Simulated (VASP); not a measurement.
# CdTe (F-43m) in VASP: notebook

The runs below take CdTe through density of states, elastic constants, with LDA, PBE.

Everything below comes from runs of VASP 6.6.1. Logs are shortened: lines on timing, memory, paths and dates and some standing lists are left out, and cuts for length are marked.

## (1) The cell of the first run

The structure is cubic, space group F-43m (No. 216). The conventional cell has a = 6.617 Å, b = 6.617 Å, c = 6.617 Å, α = 90.00°, β = 90.00°, γ = 90.00°. Within 3.8 Å of Cd (site symmetry -43m) lie 4 Te at 2.87 Å. Within 3.8 Å of Te (site symmetry -43m) lie 4 Cd at 2.87 Å.

## (2) Density of states, LDA

POSCAR reads:

```
CdTe
1.0
    0.0000000000      3.3086866350      3.3086866350
    3.3086866350      0.0000000000      3.3086866350
    3.3086866350      3.3086866350      0.0000000000
Cd Te
1 1
Direct
    0.0000000000      0.0000000000      0.0000000000
    0.2500000000      0.2500000000      0.2500000000
```

INCAR.step1 reads:

```
SYSTEM = CdTe
  PREC = Accurate
  ENCUT = 520
  EDIFF = 1E-6
  ISMEAR = 0
  SIGMA = 0.02
  LREAL = .FALSE.
  LASPH = .TRUE.
  NELM = 100
  ALGO = Normal
  ISIF = 2
  LWAVE = .FALSE.
  LCHARG = .TRUE.
  GGA = CA
  NBANDS = 16
```

KPOINTS.step1 reads:

```
regular mesh
0
G
  10 10 10
  0 0 0
```

INCAR.step2 reads:

```
SYSTEM = CdTe
  PREC = Accurate
  ENCUT = 520
  EDIFF = 1E-6
  ISMEAR = -5
  SIGMA = 0.02
  LREAL = .FALSE.
  LASPH = .TRUE.
  NELM = 100
  ALGO = Normal
  ISIF = 2
  LWAVE = .FALSE.
  LCHARG = .FALSE.
  GGA = CA
  LORBIT = 10
  NBANDS = 16
  NEDOS = 2001
  ICHARG = 11
```

KPOINTS.step2 reads:

```
regular mesh
0
G
  15 15 15
  0 0 0
```

Potentials or basis: VASP PAW LDA potentials, release 64 (Cd, Te).

Run with:

```
$ cat potpaw_LDA.64/Cd/POTCAR potpaw_LDA.64/Te/POTCAR > POTCAR
$ cp INCAR.step1 INCAR
$ cp KPOINTS.step1 KPOINTS
$ mpirun -np 1 vasp_std > vasp.out
$ cp INCAR.step2 INCAR
$ cp KPOINTS.step2 KPOINTS
$ mpirun -np 1 vasp_std > vasp.out
```

OUTCAR:

```text
SYSTEM = CdTe
   PREC = Accurate
   ENCUT = 520
   EDIFF = 1E-6
   ISMEAR = -5
   LREAL = .FALSE.
   LASPH = .TRUE.
   NELM = 100
   ISIF = 2
   GGA = CA
   LORBIT = 10
   ICHARG = 11

 ion  position               nearest neighbor table
   1  0.000  0.000  0.000-   2 2.87   2 2.87   2 2.87   2 2.87
   2  0.250  0.250  0.250-   1 2.87   1 2.87   1 2.87   1 2.87

  LATTYP: Found a face centered cubic cell.
 ALAT       =     6.6173732700

  Lattice vectors:

 A1 = (   0.0000000000,   3.3086866350,   3.3086866350)
 A2 = (   3.3086866350,   0.0000000000,   3.3086866350)
 A3 = (   3.3086866350,   3.3086866350,   0.0000000000)

Analysis of symmetry for initial positions (statically):
=====================================================================
 Subroutine PRICEL returns:
 Original cell was already a primitive cell.

 Routine SETGRP: Setting up the symmetry group for a
 face centered cubic supercell.

 Subroutine GETGRP returns: Found 24 space group operations
 (whereof 24 operations were pure point group operations)
 out of a pool of 48 trial point group operations.

The static configuration has the point symmetry T_d .

Analysis of symmetry for dynamics (positions and initial velocities):
=====================================================================
 Subroutine PRICEL returns:
 Original cell was already a primitive cell.

 Routine SETGRP: Setting up the symmetry group for a
 face centered cubic supercell.

 Subroutine GETGRP returns: Found 24 space group operations
 (whereof 24 operations were pure point group operations)
 out of a pool of 48 trial point group operations.

The dynamic configuration has the point symmetry T_d .

 Subroutine INISYM returns: Found 24 space group operations
 (whereof 24 operations are pure point group operations),
 and found     1 'primitive' translations

----------------------------------------------------------------------------------------

                                     Primitive cell

  volume of cell :      72.4431

  direct lattice vectors                    reciprocal lattice vectors
     0.000000000  3.308686635  3.308686635    -0.151117363  0.151117363  0.151117363
     3.308686635  0.000000000  3.308686635     0.151117363 -0.151117363  0.151117363
     3.308686635  3.308686635  0.000000000     0.151117363  0.151117363 -0.151117363

  length of vectors
     4.679189513  4.679189513  4.679189513     0.261742951  0.261742951  0.261742951

  position of ions in fractional coordinates (direct lattice)
     0.000000000  0.000000000  0.000000000
     0.250000000  0.250000000  0.250000000

  ion indices of the primitive-cell ions
   primitive index   ion index
                 1           1
                 2           2

----------------------------------------------------------------------------------------

 KPOINTS: regular mesh

Automatic generation of k-mesh.
 Grid dimensions read from file:
 generate k-points for:   15   15   15

 Generating k-lattice:

  Cartesian coordinates                     Fractional coordinates (reciprocal lattice)
    -0.010074491  0.010074491  0.010074491     0.066666667  0.000000000  0.000000000
     0.010074491 -0.010074491  0.010074491     0.000000000  0.066666667  0.000000000
     0.010074491  0.010074491 -0.010074491     0.000000000  0.000000000  0.066666667

  Length of vectors
     0.017449530  0.017449530  0.017449530

  Shift w.r.t. Gamma in fractional coordinates (k-lattice)
     0.000000000  0.000000000  0.000000000

 TETIRR: Found    484 inequivalent tetrahedra from    20250

 Subroutine IBZKPT returns following result:
 ===========================================

 Found    120 irreducible k-points:

 Following reciprocal coordinates:
            Coordinates               Weight
  0.000000  0.000000  0.000000      1.000000
  0.066667  0.000000  0.000000      8.000000
  0.133333  0.000000  0.000000      8.000000
  0.200000  0.000000  0.000000      8.000000
  0.266667  0.000000  0.000000      8.000000
  0.333333  0.000000  0.000000      8.000000
[... 16 lines left out ...]
  0.133333  0.133333  0.000000      6.000000
  0.200000  0.133333  0.000000     24.000000
 [... further k-points ...]
   k-points           NKPTS =    120   k-points in BZ     NKDIM =    120   number of bands    NBANDS=     16
   number of dos      NEDOS =   2001   number of ions     NIONS =      2
   total plane-waves  NPLWV =  46656
   dimension x,y,z NGX =    36 NGY =   36 NGZ =   36
   dimension x,y,z NGXF=    72 NGYF=   72 NGZF=   72
   ions per type =               1   1
   NGX,Y,Z   is equivalent  to a cutoff of  12.79, 12.79, 12.79 a.u.
   NGXF,Y,Z  is equivalent  to a cutoff of  25.58, 25.58, 25.58 a.u.
 SYSTEM =  CdTe
   PREC   = accura    normal or accurate (medium, high low for compatibility)
   ISTART =      0    job   : 0-new  1-cont  2-samecut
   ICHARG =     11    charge: 1-file 2-atom 10-const
   ISPIN  =      1    spin polarized calculation?
   LNONCOLLINEAR =      F non collinear calculations
   LSORBIT =      F    spin-orbit coupling
   LASPH  =      T    aspherical Exc in radial PAW
   ENCUT  =  520.0 eV  38.22 Ry    6.18 a.u.   8.70  8.70  8.70*2*pi/ulx,y,z
   NELM   =    100;   NELMIN=  2; NELMDL=  0     # of ELM steps
   EDIFF  = 0.1E-05   stopping-criterion for ELM
   LREAL  =      F    real-space projection
   EDIFFG = 0.1E-04   stopping-criterion for IOM
   NSW    =      0    number of steps for IOM
   IBRION =     -1    ionic relax: 0-MD 1-quasi-New 2-CG
   NFREE  =      0    steps in history (QN), initial steepest desc. (CG)
   ISIF   =      2    stress and relaxation
   ISYM   =      2    0-nonsym 1-usesym 2-fastsym
   POTIM  = 0.5000    time-step for ionic-motion
   TEBEG  =    0.0;   TEEND  =   0.0 temperature during run
   PSTRESS=    0.0 pullay stress
   NELECT =      18.0000    total number of electrons
   NUPDOWN=      -1.0000    fix difference up-down
   EMIN   =  10.00;   EMAX   =-10.00  energy-range for DOS
   EFERMI =   0.00;   METHOD = LEGACY
   ISMEAR =    -5;   SIGMA  =   0.02  broadening in eV -4-tet -1-fermi 0-gaus
   EFERMI_NEDOS =   21; number of points for ismear=-14 and -15
   IALGO  =     38    algorithm
   IMIX   =      4    mixing-type and parameters
     AMIX     =   0.40;   BMIX     =  1.00
     AMIX_MAG =   1.60;   BMIX_MAG =  1.00
  volume/ion in A,a.u.               =      36.22       244.44
  Fermi-wavevector in a.u.,A,eV,Ry     =   1.029201  1.944907 14.412024  1.059254
  Thomas-Fermi vector in A             =   2.163236
   LORBIT       =     10    0 simple, 1 ext, 2 COOP (PROOUT), +10 PAW based schemes
   GGA     = CA    functional components
   LHFCALC =     F    Hartree Fock is set to
   AEXX    =    0.0000 exact exchange contribution
   IVDW    =     0    specifies the selected vdW correction
   LEPSILON=     F    determine dielectric tensor
   LRPA    =     F    only Hartree local field effects (RPA)
 non-spin polarized calculation
 Fermi weights with tetrahedron method with Bloechl corrections
  energy-cutoff  :      520.00
  volume of cell :       72.44
 maximum number of plane-waves:      1980

 number of electron      18.0000006 magnetization

 Free energy of the ion-electron system (eV)
  ---------------------------------------------------
  ext. energy  EPLUGINS =         0.00000000
  ---------------------------------------------------
  free energy    TOTEN  =        -5.98209085 eV

  energy without entropy =       -5.98209085  energy(sigma->0) =       -5.98209085

 E-fermi :   1.6048     XC(G=0):  -8.6829

 val. band max:        1.5993232975   @ k =   0.0000   0.0000   0.0000
 cond. band min:       1.9670092250   @ k =   0.0000   0.0000   0.0000
 fundamental gap:      0.3676859275
 Fermi energy:         1.6047718425

 k-point     1 :       0.0000    0.0000    0.0000
  band No.  band energies     occupation
      1      -9.3045      2.00000
      2      -6.4889      2.00000
      3      -6.4889      2.00000
      4      -6.4889      2.00000
      5      -6.2662      2.00000
      6      -6.2662      2.00000
[... 8 lines left out ...]
     15      10.8247      0.00000
     16      10.8247      0.00000

 k-point     2 :       0.0667    0.0000    0.0000
  band No.  band energies     occupation
      1      -9.2894      2.00000
      2      -6.4861      2.00000
      3      -6.4861      2.00000
      4      -6.4774      2.00000
      5      -6.2665      2.00000
      6      -6.2665      2.00000
[... 8 lines left out ...]
     15      10.4851      0.00000
     16      10.4851      0.00000

 k-point     3 :       0.1333    0.0000    0.0000
  band No.  band energies     occupation
      1      -9.2466      2.00000
      2      -6.4784      2.00000
      3      -6.4784      2.00000
      4      -6.4416      2.00000
      5      -6.2670      2.00000
      6      -6.2670      2.00000
[... 8 lines left out ...]
     15      10.0940      0.00000
     16      10.0940      0.00000

 k-point     4 :       0.2000    0.0000    0.0000
  band No.  band energies     occupation
      1      -9.1834      2.00000
      2      -6.4675      2.00000
      3      -6.4675      2.00000
      4      -6.3786      2.00000
      5      -6.2671      2.00000
      6      -6.2671      2.00000
[... 8 lines left out ...]
     15       9.8985      0.00000
     16       9.8985      0.00000

 k-point     5 :       0.2667    0.0000    0.0000
  band No.  band energies     occupation
      1      -9.1110      2.00000
      2      -6.4560      2.00000
      3      -6.4560      2.00000
      4      -6.2872      2.00000
      5      -6.2662      2.00000
      6      -6.2662      2.00000
[... 8 lines left out ...]
     15       9.9713      0.00000
     16       9.9713      0.00000

 k-point     6 :       0.3333    0.0000    0.0000
  band No.  band energies     occupation
      1      -9.0420      2.00000
      2      -6.4460      2.00000
      3      -6.4460      2.00000
      4      -6.2640      2.00000
      5      -6.2640      2.00000
      6      -6.1734      2.00000
[... 8 lines left out ...]
     15      10.3248      0.00000
     16      10.3248      0.00000
[... 267 lines left out ...]
 k-point    21 :      -0.1333    0.0667    0.0000
  band No.  band energies     occupation
      1      -9.2155      2.00000
      2      -6.4750      2.00000
      3      -6.4683      2.00000
      4      -6.4155      2.00000
      5      -6.2700      2.00000
      6      -6.2642      2.00000
[... 8 lines left out ...]
     15       9.7997      0.00000
     16      10.1911      0.00000

 k-point    22 :      -0.0667    0.0667    0.0000
  band No.  band energies     occupation
      1      -9.2651      2.00000
      2      -6.4831      2.00000
      3      -6.4788      2.00000
      4      -6.4594      2.00000
      5      -6.2683      2.00000
      6      -6.2653      2.00000
[... 8 lines left out ...]
     15       9.9965      0.00000
     16      10.3438      0.00000

 k-point    23 :       0.1333    0.1333    0.0000
  band No.  band energies     occupation
      1      -9.2275      2.00000
      2      -6.4682      2.00000
      3      -6.4682      2.00000
      4      -6.4400      2.00000
      5      -6.2720      2.00000
      6      -6.2619      2.00000
[... 8 lines left out ...]
     15       9.9310      0.00000
     16      10.9773      0.00000

 k-point    24 :       0.2000    0.1333    0.0000
  band No.  band energies     occupation
      1      -9.1805      2.00000
      2      -6.4597      2.00000
      3      -6.4568      2.00000
      4      -6.3994      2.00000
      5      -6.2724      2.00000
      6      -6.2601      2.00000
[... 8 lines left out ...]
     15      10.4519      0.00000
     16      10.8745      0.00000

 [... further k-points ...]

------------------------ aborting loop because EDIFF is reached ----------------------------------------

  FORCE on cell =-STRESS in cart. coord.  units (eV):
  Direction    XX          YY          ZZ          XY          YZ          ZX
  --------------------------------------------------------------------------------------
  -------------------------------------------------------------------------------------
  Total       -1.5156931     -1.5156931     -1.5156931     -0.0000000     -0.0000000      0.0000000
  in kB      -33.5216152    -33.5216152    -33.5216152     -0.0000000     -0.0000000      0.0000000
  external PRESSURE =     -33.5216152 kB  Pullay stress =       0.0000000 kB

 VOLUME and BASIS-vectors are now :
 -----------------------------------------------------------------------------
  energy-cutoff  :      520.00
  volume of cell :       72.44
      direct lattice vectors                 reciprocal lattice vectors
     0.000000000  3.308686635  3.308686635    -0.151117363  0.151117363  0.151117363
     3.308686635  0.000000000  3.308686635     0.151117363 -0.151117363  0.151117363
     3.308686635  3.308686635  0.000000000     0.151117363  0.151117363 -0.151117363

 POSITION                                       TOTAL-FORCE (eV/Angst)
 -----------------------------------------------------------------------------------
      0.00000      0.00000      0.00000        -0.000000     -0.000000     -0.000000
      1.65434      1.65434      1.65434         0.000000      0.000000      0.000000
 -----------------------------------------------------------------------------------
    total drift:                                0.000000      0.000000     -0.000000

  FREE ENERGIE OF THE ION-ELECTRON SYSTEM (eV)
  ---------------------------------------------------
  free  energy   TOTEN  =        -5.9820908528 eV

  energy  without entropy=       -5.9820908528  energy(sigma->0) =       -5.98209085

 total charge

# of ion       s       p       d       tot
------------------------------------------
    1        0.476   0.286   9.522  10.285
    2        1.362   2.016   0.019   3.397
--------------------------------------------------
tot          1.839   2.303   9.541  13.682
```

Run time: 1.7 min. Hardware: 1 thread of Intel Xeon Platinum 8375C at 2.90GHz (Ice Lake), shared host; peak memory 0.27 GiB.

What came out:

| Property | Result |
| --- | --- |
| Valence electrons inside the program's atomic spheres | Cd 10.29; Te 3.40 |

Levels at points of the mesh, in eV from the valence-band top:
| k point | band 6 | band 7 | band 8 | band 9 | band 10 | band 11 | band 12 | band 13 |
| --- | --- | --- | --- | --- | --- | --- | --- | --- |
| (0.00, 0.00, 0.00) | -7.87 | 0.00 | 0.00 | 0.00 | 0.37 | 4.54 | 4.54 | 4.54 |

Caveat: spin-orbit coupling is left out, which moves the levels of the heavy elements.

## (3) Elastic constants, PBE

This run uses another cell than the first one, of 28.49 Å³/atom, 0.787 times its volume.

INCAR reads:

```
  ALGO = Normal
  EDIFF = 1E-8
  ENCUT = 600
  GGA = PE
  IBRION = 6
  ISIF = 3
  ISMEAR = 0
  LASPH = T
  LCHARG = T
  LREAL = F
  LWAVE = F
  NELM = 80
  NFREE = 2
  NSW = 1
  POTIM = 0.015
  PREC = Accurate
  SIGMA = 0.01
```

KPOINTS reads:

```
k-points
0
Gamma
  10 10 10
```

POSCAR reads:

```
CdTe
1.0
    0.0000000000      3.0541605262      3.0541605262
    3.0541605262      0.0000000000      3.0541605262
    3.0541605262      3.0541605262      0.0000000000
Cd Te
1 1
Direct
    0.0000000000      0.0000000000      0.0000000000
    0.7500000000      0.7500000000      0.7500000000
```

Potentials or basis: VASP PAW PBE potentials, release 64 (Cd, Te).

Run with:

```
$ cat potpaw_PBE.64/Cd/POTCAR potpaw_PBE.64/Te/POTCAR > POTCAR
$ mpirun -np 1 vasp_std > vasp.out
```

It took 32 min on 1 thread of Oxide Virtual Turin-like, shared host; peak memory 0.53 GiB.

It converged, with:

```
Elastic constants C11, C12, C44                         : 100, 98, 7 GPa
Voigt bulk modulus                                      : 99 GPa
Highest phonon frequency at Γ, LO-TO splitting left out : 196 cm⁻¹
```

Phonon frequencies in cm⁻¹ (negative: imaginary):
```csv
q point,frequencies
"(0.000, 0.000, 0.000)",0 0 0 196 196 196
```

Elastic tensor in Voigt notation (GPa, in the Cartesian axes of the cell as first typed):
```
100  98  98   0   0   0
 98 100  98   0   0   0
 98  98 100   0   0   0
  0   0   0   7   0   0
  0   0   0   0   7   0
  0   0   0   0   0   7
```

Clamped-ion elastic tensor (GPa):
```
100  98  98   0   0   0
 98 100  98   0   0   0
 98  98 100   0   0   0
  0   0   0  78   0   0
  0   0   0   0  78   0
  0   0   0   0   0  78
```

Pressure term: the cell is under a pressure of 15.2 GPa, the mean of the first three numbers on OUTCAR's first "in kB" line. That line isn't among those quoted here. With IBRION = 6, VASP's tables follow a convention in which the nine constants of the upper-left block (C11, C12, …, C33) lack the cell's pressure, while stability, moduli and sound speeds follow from the slopes of stress against strain, which include it. So 15.2 GPa was added to those nine, and the others, such as C44, are unchanged. That makes C11 100 GPa in place of 85, and the Voigt bulk modulus 99 GPa in place of 84.

Caveat: the cell is under stress, which shifts elastic constants; spin-orbit coupling is left out, which moves the levels of the heavy elements.

## (4) Elastic constants, PBE

This run uses another cell than the first one, of 30.98 Å³/atom, 0.855 times its volume.

INCAR reads:

```
SYSTEM = CdTe
  PREC = Accurate
  ENCUT = 600
  EDIFF = 1E-8
  ISMEAR = 0
  SIGMA = 0.01
  LREAL = .False.
  LASPH = .True.
  NELM = 80
  ALGO = Normal
  ISIF = 3
  LWAVE = .False.
  LCHARG = .False.
  GGA = PE
  IBRION = 6
  NFREE = 2
  POTIM = 0.015
  NSW = 1
```

KPOINTS reads:

```
regular mesh
0
Gamma
  10 10 10
  0 0 0
```

POSCAR reads:

```
CdTe
1.0
    0.0000000000      3.1407943936      3.1407943936
    3.1407943936      0.0000000000      3.1407943936
    3.1407943936      3.1407943936      0.0000000000
Cd Te
1 1
Direct
    0.0000000000      0.0000000000      0.0000000000
    0.7500000000      0.7500000000      0.7500000000
```

Run with:

```
$ cat potpaw_PBE.64/Cd/POTCAR potpaw_PBE.64/Te/POTCAR > POTCAR
$ mpirun -np 1 vasp_std > vasp.out
```

Wall time 31 min (1 thread of Oxide Virtual Turin-like, shared host); peak memory 0.56 GiB.

It converged, with:

| Item | Value |
| --- | --- |
| Elastic constants C11, C12, C44 | 77, 68, 14 GPa |
| Voigt bulk modulus | 71 GPa |
| Highest phonon frequency at Γ, LO-TO splitting left out | 172 cm⁻¹ |

Phonon frequencies in cm⁻¹ (negative: imaginary):
| q point | frequencies |
| --- | --- |
| (0.000, 0.000, 0.000) | 0 0 0 172 172 172 |

Elastic tensor in Voigt notation (GPa, in the Cartesian axes of the cell as first typed):
```
77 68 68  0  0  0
68 77 68  0  0  0
68 68 77  0  0  0
 0  0  0 14  0  0
 0  0  0  0 14  0
 0  0  0  0  0 14
```

Clamped-ion elastic tensor (GPa):
```
77 68 68  0  0  0
68 77 68  0  0  0
68 68 77  0  0  0
 0  0  0 58  0  0
 0  0  0  0 58  0
 0  0  0  0  0 58
```

Pressure term: here the cell is under a pressure of 8.2 GPa, so 8.2 GPa was added to the nine constants of the upper-left block (C11, C12, …, C33). That makes C11 77 GPa in place of 69, and the Voigt bulk modulus 71 GPa in place of 63.

Caveat: the cell is under stress, which shifts elastic constants; spin-orbit coupling is left out, which moves the levels of the heavy elements.
